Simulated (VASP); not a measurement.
Set up this calculation in VASP 6.6.1, as the native input.

* Task: electric field gradients
* Functional: LDA
* Potentials or basis: VASP PAW LDA potentials, release 64 (Sn_d, O)
* Cutoff: 520 eV
* k mesh: 4 × 4 × 6
* Occupations: fermi-dirac, width 0.03 eV
* Spin: no spin polarisation
* Dipole correction: no
* Further INCAR settings: ALGO = Normal; EDIFF = 1e-08; NBANDS = 35

The structure of SnO2 lies in POSCAR:

```
SnO2
1.0
    4.7373500000      0.0473735000      0.0473735000
    0.0473735000      4.7373500000      0.0473735000
    0.0318640000      0.0318640000      3.1864000000
Sn O
2 4
Direct
    0.0000000000      0.0000000000      0.0000000000
    0.5000000000      0.5000000000      0.5000000000
    0.3056200000      0.3056200000      0.0000000000
    0.1943800000      0.8056200000      0.5000000000
    0.6943800000      0.6943800000      0.0000000000
    0.8056200000      0.1943800000      0.5000000000
```

This cell differs from its parent crystal: equal xy, yz and zx shear strains of +2 %.

The input as run:

INCAR

```
SYSTEM = SnO2
ALGO = Normal
EDIFF = 1E-8
ENCUT = 520
GGA_COMPAT = .FALSE.
ISIF = 2
ISMEAR = -1
LASPH = .TRUE.
LCHARG = .FALSE.
LEFG = .TRUE.
LREAL = .FALSE.
LWAVE = .FALSE.
NBANDS = 35
NELM = 120
PREC = Accurate
SIGMA = 0.03
```

KPOINTS

```
k-points
0
G
  4 4 6
  0 0 0
```

Potentials or basis: VASP PAW LDA potentials, release 64 (Sn_d, O).

Launch:

```sh
$ cat potpaw_LDA.64/Sn_d/POTCAR potpaw_LDA.64/O/POTCAR > POTCAR
$ mpirun -np 1 vasp_std > vasp.out
```

It gave:

```
Pressure                                : 0.3 GPa
Largest force                           : 0.217 eV/Å
Band gap on the k mesh                  : 1.14 eV
Largest electric field gradient by atom : Sn -65.6, +85.4; O -105.4 V/Å²
```

Caveat: the cell differs from its parent crystal (equal xy, yz and zx shear strains of +2 %); without QUAD_EFG the Cq values of the log hold for a quadrupole moment of 1 mb, not for the nuclei; spin-orbit coupling is left out, which moves the levels of the heavy elements.

Wall time 71 s on 1 thread of Intel Xeon 8481C, with other jobs on the host, peak memory 0.19 GiB.
